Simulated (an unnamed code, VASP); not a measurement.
## Two plane-wave programs on CrGe4Mo

File POSCAR:

```
CrGe4Mo
1.0
    2.3277631000     -4.0928132000      0.0000000000
    2.3277631000      4.0928132000      0.0000000000
    0.0000000000      0.0000000000      4.6537342000
Cr Ge Mo
1 4 1
Direct
    0.0000000000      0.0000000000      0.0000000000
    0.6619040000      0.3380960000      0.0000000000
    0.1599670000      0.8400330000      0.5000000000
    0.3380960000      0.6619040000      0.0000000000
    0.8400330000      0.1599670000      0.5000000000
    0.5000000000      0.5000000000      0.5000000000
```

The input INCAR.step1:

```
SYSTEM = CrGe4Mo
PREC     = Accurate       ! precision mode
ENCUT    = 520            ! plane-wave cutoff, eV
ISMEAR   = 0              ! smearing method
SIGMA    = 0.1            ! smearing width, eV
LREAL    = .False.        ! projectors in reciprocal space
LASPH    = .True.         ! aspherical terms in the spheres
NELM     = 60             ! most SCF steps
NBANDS   = 50             ! bands
GGA      = PE             ! functional
ALGO     = Normal         ! electronic algorithm
EDIFF    = 1E-4           ! SCF threshold, eV
LWAVE    = .True.         ! write WAVECAR
LCHARG   = .False.        ! write CHGCAR
```

Contents of INCAR.step2:

```
SYSTEM = CrGe4Mo
PREC     = Accurate       ! precision mode
ENCUT    = 520            ! plane-wave cutoff, eV
EDIFF    = 1E-6           ! SCF threshold, eV
ISMEAR   = 0              ! smearing method
SIGMA    = 0.1            ! smearing width, eV
LREAL    = .False.        ! projectors in reciprocal space
LASPH    = .True.         ! aspherical terms in the spheres
NELM     = 60             ! most SCF steps
ALGO     = Normal         ! electronic algorithm
ISIF     = 2              ! what is computed and relaxed
LWAVE    = .False.        ! write WAVECAR
LCHARG   = .False.        ! write CHGCAR
METAGGA  = R2SCAN         ! meta-GGA
LMIXTAU  = .True.       
NBANDS   = 50             ! bands
ISTART   = 1
```

KPOINTS

```
Automatic mesh
0
Gamma
  10 10 8
  0 0 0
```

Input for the unnamed code:

```yaml
crystal:
  lattice:
    - [2.3277631, -4.0928132, 0.0]
    - [2.3277631, 4.0928132, 0.0]
    - [0.0, 0.0, 4.6537342]
  atoms:
    - { symbol: Cr, position: [0.0, 0.0, 0.0] }
    - { symbol: Ge, position: [0.661904, 0.338096, 0.0] }
    - { symbol: Ge, position: [0.159967, 0.840033, 0.5] }
    - { symbol: Ge, position: [0.338096, 0.661904, 0.0] }
    - { symbol: Ge, position: [0.840033, 0.159967, 0.5] }
    - { symbol: Mo, position: [0.5, 0.5, 0.5] }
basis:
  ecutwfc: 500
kpoints:
  mp_grid: { grid: [10, 10, 8] }
  band_path:
    path:
      - [[0.0, 0.0, 0.0], [-0.5, 0.5, 0.0], [-0.33086744, 0.66913256, 0.0]]
      - [[0.33086744, 0.33086744, 0.0], [0.0, 0.0, 0.0], [0.0, 0.0, 0.5], [0.33086744, 0.33086744, 0.5]]
      - [[-0.33086744, 0.66913256, 0.5], [-0.5, 0.5, 0.5], [-0.5, 0.5, 0.0]]
      - [[0.0, 0.0, 0.0], [0.0, 0.5, 0.0], [0.0, 0.5, 0.5], [0.0, 0.0, 0.5], [-0.5, 0.5, 0.5]]
    npoints: 14
hamiltonian:
  xc: r2scan
scf:
  occupations: { method: gaussian, width: 0.1 }
  n_extra_bands: 15
output:
  forces: true
  stress: true
  eigenvalues: true
  populations: true
  dos: { projected: true, de: 0.02, nscf_kmesh: { grid: [12, 12, 10] } }
  bader: true
  write_density: true
  write_potential: true
  elf: true
  volumetric_format: npy
```

Alike in both runs: task single point; functional r2SCAN; k mesh 10 × 10 × 8; occupations gaussian, width 0.1 eV; no spin polarisation.

|  | VASP | unnamed code |
| --- | --- | --- |
| version | VASP 6.6.1 | unnamed code |
| potentials or method | VASP PAW PBE potentials, release 64 (Cr_pv, Ge_d, Mo_sv) | scalar-relativistic, plane waves, PAW |
| plane-wave cutoff (eV) | 520 | 500 |
| valence electrons in the cell | 82 | 84 |

```tsv
	VASP	unnamed code	unnamed code less VASP
gap on the k mesh at the Fermi level (eV)	none	none	-
pressure (GPa)	-4.1	-4.1	-0.01
traceless stress, the component that is largest in VASP (GPa)	-1.23	-1.24	-0.007
rms of the force components (eV/Å)	0.051	0.055	+0.0043
```

VASP's potentials were made for PBE, not for r2SCAN. Atom by atom the forces differ by 0.004 eV/Å (rms over components). A gap of «none» marks a metal or a gap that the smearing closes. With one functional, cell and mesh, what is left measures potentials, basis and numerics. VASP's potentials hold 82 valence electrons a cell and the unnamed code's 84, so a difference there can come from the potentials and not from the codes.

Run times:

|  | unnamed code | VASP |
| --- | --- | --- |
| wall time | 85 s | not given |
| run on | 4 threads | 1 core |
| processor | Arm Neoverse V1 | virtual AMD Turin |
| launch command | `dft run input.yaml --threads 4 --pin off --max-ram 8192MiB --backend cpu --events-out ev --progress --plain --runs-dir out` | `mpirun -np 1 vasp_std > vasp.out` |

Each time is that of a single run on a host shared with other jobs, which can slow it. A run may also have computed things that aren't shown. The unnamed code was a development build.
